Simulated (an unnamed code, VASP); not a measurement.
# PbSe: VASP beside the unnamed code

```
Pb Se
1.0
     0.00000    3.07664    3.07664
     3.07664    0.00000    3.07664
     3.07664    3.07664    0.00000
Pb Se
1 1
Direct
  0.00000 0.00000 0.00000
  0.50000 0.50000 0.50000
```

Alike in both runs: task single point; functional PBE; k mesh 6 × 6 × 6; no spin polarisation.

|  | VASP | unnamed code |
| --- | --- | --- |
| version | VASP 6.6.1 | unnamed code |
| potentials or method | VASP PAW PBE potentials, release 64 (Pb_d, Se) | plane waves, PAW |
| plane-wave cutoff (eV) | 500 | 420 |
| occupations | gaussian, width 0.01 eV | fixed |
| valence electrons in the cell | 20 | 30 |

```csv
,VASP,unnamed code,unnamed code less VASP
gap on the k mesh at the Fermi level (eV),0.34,0.34,-0.005
pressure (GPa),1.5,1.5,+0.02
```

VASP's potentials hold 20 valence electrons a cell and the unnamed code's 30, so a difference there can come from the potentials and not from the codes.

Spin-orbit coupling is off throughout.

Run times:

- unnamed code: 1.2 s of wall time on 2 threads of an Intel Xeon at 2.5 GHz (Skylake/Cascade Lake), started by `dft run input.yaml --threads 2 --pin off --max-ram 3686MiB --backend cpu --events-out ev --progress --plain --runs-dir out`.

Each time is that of a single run on a host shared with other jobs, which can slow it. A run may also have computed things that aren't shown. The unnamed code was a development build. These times show the scale of the cost.
